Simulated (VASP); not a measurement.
Write the native input for VASP 6.6.1 that does the following.

- Task: relaxation of cell and atoms
- Functional: PBEsol
- Potentials or basis: VASP PAW PBE potentials, release 64 (Pb_d)
- Cutoff: 500 eV
- k mesh: 7 × 7 × 7
- Occupations: methfessel-paxton, width 0.1 eV
- Spin: no spin polarisation
- Target pressure: 10 GPa
- Dipole correction: no
- Further INCAR settings: ALGO = Normal; EDIFF = 1e-07; IBRION = 2; EDIFFG = -0.03; NSW = 50; ISIF = 3

The structure of Pb lies in POSCAR:

```
Pb
1.0
   -1.9650000000      1.9650000000      1.9650000000
    1.9650000000     -1.9650000000      1.9650000000
    1.9650000000      1.9650000000     -1.9650000000
Pb
1
Direct
    0.0000000000      0.0000000000      0.0000000000
```

This isn't the form of Pb at room conditions, which is fcc.

One way to write it, as run:

INCAR

```
PREC = Accurate
ENCUT = 500
EDIFF = 1E-7
ISMEAR = 1
SIGMA = 0.1
LREAL = F
LASPH = T
NELM = 120
ALGO = Normal
ISIF = 3
LWAVE = F
LCHARG = F
GGA = PS
IBRION = 2
NSW = 50
EDIFFG = -0.03
PSTRESS = 100.0
GGA_COMPAT = F
NELMIN = 4
```

KPOINTS

```
regular mesh
0
Gamma
  7 7 7
```

Potentials or basis: VASP PAW PBE potentials, release 64 (Pb_d).

Launch:

```console
$ cat potpaw_PBE.64/Pb_d/POTCAR > POTCAR
$ mpirun -np 1 vasp_std > vasp.out
```

It gave:

- Relaxed volume: 25.71 Å³/atom
- Relaxed cell: a = 3.220 Å, b = 3.220 Å, c = 3.220 Å, α = 109.47°, β = 109.47°, γ = 109.47°
- Space group after relaxing (to 0.1 Å): Im-3m (No. 229)
- Energy change on relaxing (the run minimises the enthalpy): +98.7 meV/atom
- Ionic steps: 4
- Pressure after relaxing: 9.9 GPa
- Band gap on the k mesh: zero (bands 7 and 8 overlap by 11.36 eV)

Caveat: the cell is relaxed towards a set pressure, so the run minimises the enthalpy, not the energy; the volume moved by over 15 % at a fixed basis, so the end points are rough; the PAW data sets were made with another functional, which shifts forces and pressure a little; spin-orbit coupling is left out, which moves the levels of the heavy elements.

Run time: 23 s on 1 thread of Intel(R) Xeon(R) Platinum 8375C CPU @ 2.90GHz (Ice Lake), on a shared host, peak memory 0.16 GiB.
